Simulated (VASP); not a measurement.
Wanted: the native input for a VASP 6.6.1 run.

* Task: single point
* Functional: LDA
* Potentials or basis: VASP PAW LDA potentials, release 64 (N)
* Cutoff: 520 eV
* k mesh: 6 × 5 × 8
* Occupations: fermi-dirac, width 0.1 eV
* Spin: no spin polarisation
* Dipole correction: no
* Further INCAR settings: ALGO = Normal; EDIFF = 1e-06; NBANDS = 18

The structure of N lies in POSCAR:

```
N
1.0
    4.1132220000      0.0000000000      0.0000000000
    0.0000000000      4.9313010000      0.0000000000
    0.0000000000      0.0000000000      2.7170920000
N
4
Direct
    0.3793930000      0.9088430000      0.5000000000
    0.1206070000      0.4088430000      0.0000000000
    0.6206070000      0.0911570000      0.5000000000
    0.8793930000      0.5911570000      0.0000000000
```

These files were run (other wordings do the same):

INCAR

```
SYSTEM = N
PREC = Accurate
ENCUT = 520
EDIFF = 1E-6
ISMEAR = -1
SIGMA = 0.1
LREAL = .FALSE.
LASPH = .TRUE.
NELM = 80
ALGO = Normal
ISIF = 2
LWAVE = .FALSE.
LCHARG = .FALSE.
NBANDS = 18
```

KPOINTS

```
Automatic mesh
0
G
  6 5 8
  0 0 0
```

Potentials or basis: VASP PAW LDA potentials, release 64 (N).

Command:

```bash
$ cat potpaw_LDA.64/N/POTCAR > POTCAR
$ mpirun -np 1 vasp_std > vasp.out
```

Results of the run:

```yaml
Pressure: -33.5 GPa
Largest_force: 15.492 eV/Å
Band_gap_on_the_k_mesh: 1.82 eV
```

Caveat: the stress differs along the axes, from -64 to 13 GPa; forces of over 1 eV/Å act on the atoms, so gaps and moduli don't describe the material at rest.

It took 27 s on 1 thread of Intel(R) Xeon(R) Processor (Emerald Rapids), with other jobs on the host, peak memory 0.16 GiB.
